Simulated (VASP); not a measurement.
# TlCl (Pm-3m) in VASP: G0W0 quasiparticle levels with PBE

Aim: the G0W0 quasiparticle levels of TlCl with PBE.

All numbers are computed with VASP 6.6.1; they aren't measurements. Logs are shortened: lines on timing, memory, paths and dates and some standing lists are left out, and cuts for length are marked.

## 1. The cell of the first run

Symmetry: Pm-3m, No. 221, cubic system. Conventional cell: a = 3.794 Å, b = 3.794 Å, c = 3.794 Å, α = 90.00°, β = 90.00°, γ = 90.00°. Within 4.3 Å of Tl (site symmetry m-3m) lie 8 Cl at 3.29 Å and 6 Tl at 3.79 Å. Cl (site symmetry m-3m) has 8 Tl at 3.29 Å and 6 Cl at 3.79 Å within 4.3 Å.

## 2. G0W0 quasiparticle levels, PBE

Input file POSCAR:

```
TlCl
1.0
    3.7936346945      0.0000000000      0.0000000000
    0.0000000000      3.7936346945      0.0000000000
    0.0000000000      0.0000000000      3.7936346945
Tl Cl
1 1
Direct
    0.0000000000      0.0000000000      0.0000000000
    0.5000000000      0.5000000000      0.5000000000
```

Input file INCAR.step1:

```
SYSTEM = TlCl
PREC     = Accurate       ! precision mode
ENCUT    = 500            ! plane-wave cutoff, eV
EDIFF    = 1E-8           ! SCF threshold, eV
ISMEAR   = 0              ! smearing method
SIGMA    = 0.01           ! smearing width, eV
LREAL    = .FALSE.        ! projectors in reciprocal space
LASPH    = .TRUE.         ! aspherical terms in the spheres
NELM     = 60             ! most SCF steps
ALGO     = Normal         ! electronic algorithm
LWAVE    = .TRUE.         ! write WAVECAR
LCHARG   = .FALSE.        ! write CHGCAR
GGA      = PE             ! functional
```

Input file INCAR.step2:

```
SYSTEM = TlCl
PREC     = Accurate       ! precision mode
ENCUT    = 500            ! plane-wave cutoff, eV
EDIFF    = 1E-8           ! SCF threshold, eV
ISMEAR   = 0              ! smearing method
SIGMA    = 0.01           ! smearing width, eV
LREAL    = .FALSE.        ! projectors in reciprocal space
LASPH    = .TRUE.         ! aspherical terms in the spheres
NELM     = 1              ! most SCF steps
ALGO     = Exact          ! electronic algorithm
LWAVE    = .TRUE.         ! write WAVECAR
LCHARG   = .FALSE.        ! write CHGCAR
GGA      = PE             ! functional
NBANDS   = 238            ! bands
LOPTICS  = .TRUE.         ! frequency-dependent dielectric function
ISTART   = 1
```

Input file INCAR.step3:

```
SYSTEM = TlCl
PREC     = Accurate       ! precision mode
ENCUT    = 500            ! plane-wave cutoff, eV
EDIFF    = 1E-8           ! SCF threshold, eV
ISMEAR   = 0              ! smearing method
SIGMA    = 0.01           ! smearing width, eV
LREAL    = .FALSE.        ! projectors in reciprocal space
LASPH    = .TRUE.         ! aspherical terms in the spheres
ALGO     = EVGW0          ! electronic algorithm
LWAVE    = .FALSE.        ! write WAVECAR
LCHARG   = .FALSE.        ! write CHGCAR
GGA      = PE             ! functional
NELMGW   = 1            
NBANDS   = 238            ! bands
ENCUTGW  = 150.0          ! cutoff of the response function
NOMEGA   = 96             ! frequency points
PRECFOCK = Fast         
ISTART   = 1            
NBANDSGW = 19           
OMEGAMAX = 20
```

Input file KPOINTS:

```
Automatic mesh
0
G
  4 4 4
  0 0 0
```

Potentials or basis: VASP PAW PBE potentials, release 64 (Tl_d_GW, Cl_GW).

Started as:

```sh
$ cat potpaw_PBE.64/Tl_d_GW/POTCAR potpaw_PBE.64/Cl_GW/POTCAR > POTCAR
$ cp INCAR.step1 INCAR
$ mpirun -np 1 vasp_std > vasp.out
$ cp INCAR.step2 INCAR
$ mpirun -np 1 vasp_std > vasp.out
$ cp INCAR.step3 INCAR
$ mpirun -np 1 vasp_std > vasp.out
```

OUTCAR:

```text
SYSTEM = TlCl
   PREC = Accurate
   ENCUT = 500
   EDIFF = 1E-8
   ISMEAR = 0
   LREAL = .FALSE.
   LASPH = .TRUE.
   GGA = PE
   NELMGW = 1
   ENCUTGW = 150.0
   PRECFOCK = Fast
   ISTART = 1

 ion  position               nearest neighbor table
   1  0.000  0.000  0.000-
   2  0.500  0.500  0.500-

  LATTYP: Found a simple cubic cell.
 ALAT       =     3.7936346945

  Lattice vectors:

 A1 = (   3.7936346945,   0.0000000000,   0.0000000000)
 A2 = (   0.0000000000,   3.7936346945,   0.0000000000)
 A3 = (   0.0000000000,   0.0000000000,   3.7936346945)

Analysis of symmetry for initial positions (statically):
=====================================================================
 Subroutine PRICEL returns:
 Original cell was already a primitive cell.

 Routine SETGRP: Setting up the symmetry group for a
 simple cubic supercell.

 Subroutine GETGRP returns: Found 48 space group operations
 (whereof 48 operations were pure point group operations)
 out of a pool of 48 trial point group operations.

The static configuration has the point symmetry O_h .

Analysis of symmetry for dynamics (positions and initial velocities):
=====================================================================
 Subroutine PRICEL returns:
 Original cell was already a primitive cell.

 Routine SETGRP: Setting up the symmetry group for a
 simple cubic supercell.

 Subroutine GETGRP returns: Found 48 space group operations
 (whereof 48 operations were pure point group operations)
 out of a pool of 48 trial point group operations.

The dynamic configuration has the point symmetry O_h .

 Subroutine INISYM returns: Found 48 space group operations
 (whereof 48 operations are pure point group operations),
 and found     1 'primitive' translations

----------------------------------------------------------------------------------------

                                     Primitive cell

  volume of cell :      54.5967

  direct lattice vectors                    reciprocal lattice vectors
     3.793634695  0.000000000  0.000000000     0.263599445  0.000000000  0.000000000
     0.000000000  3.793634695  0.000000000     0.000000000  0.263599445  0.000000000
     0.000000000  0.000000000  3.793634695     0.000000000  0.000000000  0.263599445

  length of vectors
     3.793634695  3.793634695  3.793634695     0.263599445  0.263599445  0.263599445

  position of ions in fractional coordinates (direct lattice)
     0.000000000  0.000000000  0.000000000
     0.500000000  0.500000000  0.500000000

  ion indices of the primitive-cell ions
   primitive index   ion index
                 1           1
                 2           2

----------------------------------------------------------------------------------------

 KPOINTS: Automatic mesh

Automatic generation of k-mesh.
 Grid dimensions read from file:
 generate k-points for:    4    4    4

 Generating k-lattice:

  Cartesian coordinates                     Fractional coordinates (reciprocal lattice)
     0.065899861  0.000000000  0.000000000     0.250000000  0.000000000  0.000000000
     0.000000000  0.065899861  0.000000000     0.000000000  0.250000000  0.000000000
     0.000000000  0.000000000  0.065899861     0.000000000  0.000000000  0.250000000

  Length of vectors
     0.065899861  0.065899861  0.065899861

  Shift w.r.t. Gamma in fractional coordinates (k-lattice)
     0.000000000  0.000000000  0.000000000

 Subroutine IBZKPT returns following result:
 ===========================================

 Found     10 irreducible k-points:

 Following reciprocal coordinates:
            Coordinates               Weight
  0.000000  0.000000  0.000000      1.000000
  0.250000  0.000000  0.000000      6.000000
  0.500000  0.000000  0.000000      3.000000
  0.250000  0.250000  0.000000     12.000000
  0.500000  0.250000  0.000000     12.000000
  0.500000  0.500000  0.000000      3.000000
  0.250000  0.250000  0.250000      8.000000
  0.500000  0.250000  0.250000     12.000000
  0.500000  0.500000  0.250000      6.000000
  0.500000  0.500000  0.500000      1.000000
   k-points           NKPTS =     10   k-points in BZ     NKDIM =     64   number of bands    NBANDS=    238
   number of dos      NEDOS =    301   number of ions     NIONS =      2
   total plane-waves  NPLWV =  21952
   dimension x,y,z NGX =    28 NGY =   28 NGZ =   28
   dimension x,y,z NGXF=    56 NGYF=   56 NGZF=   56
   ions per type =               1   1
   NGX,Y,Z   is equivalent  to a cutoff of  12.27, 12.27, 12.27 a.u.
   NGXF,Y,Z  is equivalent  to a cutoff of  24.54, 24.54, 24.54 a.u.
 SYSTEM =  TlCl
   PREC   = accura    normal or accurate (medium, high low for compatibility)
   ISTART =      1    job   : 0-new  1-cont  2-samecut
   ICHARG =      0    charge: 1-file 2-atom 10-const
   ISPIN  =      1    spin polarized calculation?
   LNONCOLLINEAR =      F non collinear calculations
   LSORBIT =      F    spin-orbit coupling
   LASPH  =      T    aspherical Exc in radial PAW
   ENCUT  =  500.0 eV  36.75 Ry    6.06 a.u.   6.92  6.92  6.92*2*pi/ulx,y,z
   NELM   =     60;   NELMIN=  2; NELMDL=  0     # of ELM steps
   EDIFF  = 0.1E-07   stopping-criterion for ELM
   LREAL  =      F    real-space projection
   EDIFFG = 0.1E-06   stopping-criterion for IOM
   NSW    =      0    number of steps for IOM
   IBRION =     -1    ionic relax: 0-MD 1-quasi-New 2-CG
   NFREE  =      0    steps in history (QN), initial steepest desc. (CG)
   ISIF   =      0    stress and relaxation
   ISYM   =      3    0-nonsym 1-usesym 2-fastsym
   POTIM  = 0.5000    time-step for ionic-motion
   TEBEG  =    0.0;   TEEND  =   0.0 temperature during run
   PSTRESS=    0.0 pullay stress
   NELECT =      22.0000    total number of electrons
   NUPDOWN=      -1.0000    fix difference up-down
   EMIN   =  10.00;   EMAX   =-10.00  energy-range for DOS
   EFERMI =   0.00;   METHOD = LEGACY
   ISMEAR =     0;   SIGMA  =   0.01  broadening in eV -4-tet -1-fermi 0-gaus
   EFERMI_NEDOS =   21; number of points for ismear=-14 and -15
   IALGO  =     38    algorithm
   IMIX   =      4    mixing-type and parameters
     AMIX     =   0.40;   BMIX     =  1.00
     AMIX_MAG =   1.60;   BMIX_MAG =  1.00
  volume/ion in A,a.u.               =      27.30       184.22
  Fermi-wavevector in a.u.,A,eV,Ry     =   1.209187  2.285033 19.893537  1.462134
  Thomas-Fermi vector in A             =   2.344772
   LORBIT       =      0    0 simple, 1 ext, 2 COOP (PROOUT), +10 PAW based schemes
   GGA     = PE    functional components
   LHFCALC =     T    Hartree Fock is set to
   PRECFOCK=fast      Normal, Fast or Accurate (Low or Medium for compatibility)
   ENCUT4O =  -1.0   cutoff for four orbital integrals eV
   NKREDX  =     1    reduce k-point grid by
   NKREDY  =     1    reduce k-point grid by
   NKREDZ  =     1    reduce k-point grid by
   AEXX    =    1.0000 exact exchange contribution
   HFSCREEN=    0.0000 screening length (either q_TF or 0.3 A-1)
   HFSCREENC=   0.0000 screening length for correlation (either q_TF or 0.3 A-1)
   ENCUTFOCK=  -1.0 apply spherical cutoff to Coloumb kernel
   IVDW    =     0    specifies the selected vdW correction
   LEPSILON=     F    determine dielectric tensor
   LRPA    =     F    only Hartree local field effects (RPA)
   LRPAFORCE           =     F    calculate RPA forces
   ENCUTGW             = 150.0    cutoff for response function in eV
   ENCUTGWSOFT         = 120.0    soft cutoff for Coulomb kernel in GW response function in eV
   ENCUTLF             =  -1.0    cutoff for local field effects
   NELMGW              =     1    number of iterations in solving QP/BSE equation
   NELMHF              =     1    number of iterations in the inner HF iteration
   NKREDLFX            =     1    NKREDLFY  =   1   NKREDLFZ  =   1
 non-spin polarized calculation
 Gauss-broadening in eV      SIGMA  =   0.01
  energy-cutoff  :      500.00
  volume of cell :       54.60
 maximum number of plane-waves:      1406
 NGX is ok and might be reduce to    28
   NGX = 13   NGY = 13   NGZ = 13
 maximum number of plane-waves:       251

 QP shifts <psi_nk| G(iteration)W_0 |psi_nk>: iteration 1
 for sc-GW calculations column KS-energies equals QP-energies in previous step
 and V_xc(KS)=  KS-energies - (<T + V_ion + V_H > + <T+V_H+V_ion>^1  + <V_x>^1)

 k-point   1 :       0.0000    0.0000    0.0000
  band No.  KS-energies  QP-energies   sigma(KS)   V_xc(KS)     V^pw_x(r,r')   Z            occupation Imag(sigma)

      1    -124.0113    -135.4690     -27.3373     -11.8243     -34.7104       0.7386       2.0000       0.4664
      2     -12.7722     -13.1797     -15.4092     -14.7699     -23.9413       0.6373       2.0000       1.1434
      3      -8.8065     -11.4657     -19.7110     -16.1412     -23.6302       0.7449       2.0000       0.1121
      4      -8.8065     -11.4657     -19.7110     -16.1412     -23.6302       0.7449       2.0000       0.1121
      5      -8.5381     -11.2435     -20.0388     -16.4525     -23.9737       0.7544       2.0000       0.1158
      6      -8.5381     -11.2435     -20.0388     -16.4525     -23.9737       0.7544       2.0000       0.1158
[... 11 lines left out ...]
     18      15.1265      15.8366     -10.3471     -11.2818      -4.9937       0.7597       0.0000      -0.3791
     19      15.1265      15.8366     -10.3471     -11.2818      -4.9937       0.7597       0.0000      -0.3791

 k-point   2 :       0.2500    0.0000    0.0000
  band No.  KS-energies  QP-energies   sigma(KS)   V_xc(KS)     V^pw_x(r,r')   Z            occupation Imag(sigma)

      1    -124.0114    -135.4298     -27.3373     -11.8249     -34.7104       0.7361       2.0000       0.4661
      2     -12.6378     -13.0347     -15.5841     -14.9429     -24.0848       0.6191       2.0000       1.0784
      3      -8.7983     -11.4618     -19.7282     -16.1563     -23.6466       0.7457       2.0000       0.1114
      4      -8.7125     -11.3818     -19.7823     -16.2188     -23.6968       0.7491       2.0000       0.1187
      5      -8.5840     -11.2789     -19.9664     -16.3889     -23.9177       0.7533       2.0000       0.1271
      6      -8.5840     -11.2789     -19.9664     -16.3889     -23.9177       0.7533       2.0000       0.1271
[... 11 lines left out ...]
     18      15.0847      15.8296     -10.2352     -11.2102      -4.9161       0.7640       0.0000      -0.3333
     19      15.2557      15.8258      -9.5923     -10.3117      -4.2311       0.7925       0.0000      -0.4880
[... 142 lines left out ...]
      1    -124.0114    -135.4173     -27.3373     -11.8251     -34.7103       0.7353       2.0000       0.4659
      2     -12.2739     -12.6815     -16.0554     -15.3939     -24.4239       0.6161       2.0000       0.9466
      3      -8.6752     -11.3538     -19.8111     -16.2484     -23.7846       0.7519       2.0000       0.1456
      4      -8.6752     -11.3538     -19.8111     -16.2484     -23.7846       0.7519       2.0000       0.1456
      5      -8.6475     -11.2891     -19.8155     -16.2941     -23.8183       0.7502       2.0000       0.1488
      6      -8.5806     -11.2668     -19.9606     -16.3898     -23.8565       0.7523       2.0000       0.1121
[... 11 lines left out ...]
     18      17.1882      18.1302     -10.7206     -11.9240      -4.9984       0.7827       0.0000      -0.6511
     19      17.4981      18.3043     -11.2098     -12.2605      -5.1125       0.7673       0.0000      -0.6324

 k-point  10 :       0.5000    0.5000    0.5000
  band No.  KS-energies  QP-energies   sigma(KS)   V_xc(KS)     V^pw_x(r,r')   Z            occupation Imag(sigma)

      1    -124.0113    -135.4826     -27.3372     -11.8245     -34.7103       0.7395       2.0000       0.4663
      2     -12.1623     -12.5382     -16.1374     -15.5167     -24.5137       0.6055       2.0000       0.9281
      3      -8.7437     -11.4133     -19.6875     -16.1400     -23.6900       0.7525       2.0000       0.1696
      4      -8.7437     -11.4133     -19.6875     -16.1400     -23.6900       0.7525       2.0000       0.1696
      5      -8.7437     -11.4133     -19.6875     -16.1400     -23.6900       0.7525       2.0000       0.1696
      6      -8.4595     -11.1590     -20.1188     -16.5438     -24.0051       0.7551       2.0000       0.1123
[... 11 lines left out ...]
     18      17.6973      18.5454     -11.3985     -12.5098      -5.2454       0.7632       0.0000      -0.6709
     19      17.6973      18.5454     -11.3985     -12.5098      -5.2454       0.7632       0.0000      -0.6709
```

It took 19 min on 1 thread of Intel Xeon 8259CL, shared host; peak memory 0.74 GiB.

Results:

| Property | Result |
| --- | --- |
| Quasiparticle gap | 3.08 eV |
| Least direct quasiparticle gap | 3.08 eV |
| Band gap of the starting levels on the mesh | 1.99 eV |
| Least direct gap of the starting levels on the mesh | 1.99 eV |

Caveat: the k points lie up to 0.41 Å⁻¹ apart; bands, screening cutoff and mesh are small and nothing is extrapolated, so the quasiparticle values aren't converged; spin-orbit coupling is left out, which moves the levels of the heavy elements.
